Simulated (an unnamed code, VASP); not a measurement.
**One calculation of SnO2, two programs**

```xyz
6
Lattice="4.7213 0.0000 0.0000 0.0000 4.7242 0.0000 0.0000 0.0000 3.0624" Properties=species:S:1:pos:R:3 pbc="T T T"
Sn    2.3606    2.3621    1.5312
Sn    0.0000    0.0000    0.0000
O     1.4321    1.4373    0.0000
O     3.7927    0.9249    1.5312
O     0.9285    3.7994    1.5312
O     3.2892    3.2870    0.0000
```

Change from the starting cell: strain along c alone, the other axes held, atoms relaxed: -4.0 %.

Alike in both runs: functional LDA; k mesh 6 × 6 × 8; occupations gaussian, width 0.02 eV; no spin polarisation.

The unnamed code relaxed the structure, and its values are those at the end. VASP's run is a single point on that final structure, the one shown.

```csv
,VASP,unnamed code
version,VASP 6.6.1,unnamed code
potentials or method,"VASP PAW LDA potentials, release 64 (Sn_d, O_h)","scalar-relativistic, plane waves, PAW"
plane-wave cutoff (eV),1340,420
valence electrons in the cell,52,52
```

VASP gave:

```
gap on the k mesh at the Fermi level (eV) : 1.76
least direct gap on the mesh (eV)         : 1.76
pressure (GPa)                            : 12.1
rms of the force components (eV/Å)        : 0.012
```

Q: What did the unnamed code give for the same quantities?

A: gap on the k mesh at the Fermi level (eV): 1.71; least direct gap on the mesh (eV): 1.71; pressure (GPa): 11.1; rms of the force components (eV/Å): 0.000.

LDA's correlation is that of Perdew and Zunger in VASP and of Perdew and Wang (1992) in the unnamed code. The unnamed code's warnings: stress scf threshold loose.

Time and hardware:

|  | unnamed code | VASP |
| --- | --- | --- |
| wall time | 42 s | not given |
| run on | 1 thread | 1 core |
| processor | Intel Xeon at 2.5 GHz (Skylake/Cascade Lake) | Intel Xeon 6975P-C (Granite Rapids) |
| launch command | `dft run input.yaml --threads 1 --pin off --max-ram 2560MiB --backend cpu --events-out ev --progress --plain --runs-dir out` | `mpirun -np 1 vasp_std > vasp.out` |

Each run was timed once on a shared host, so it is rough. The unnamed code's time covers its whole relaxation, of 4 steps. The unnamed code was a development build. These times show the scale of the cost.
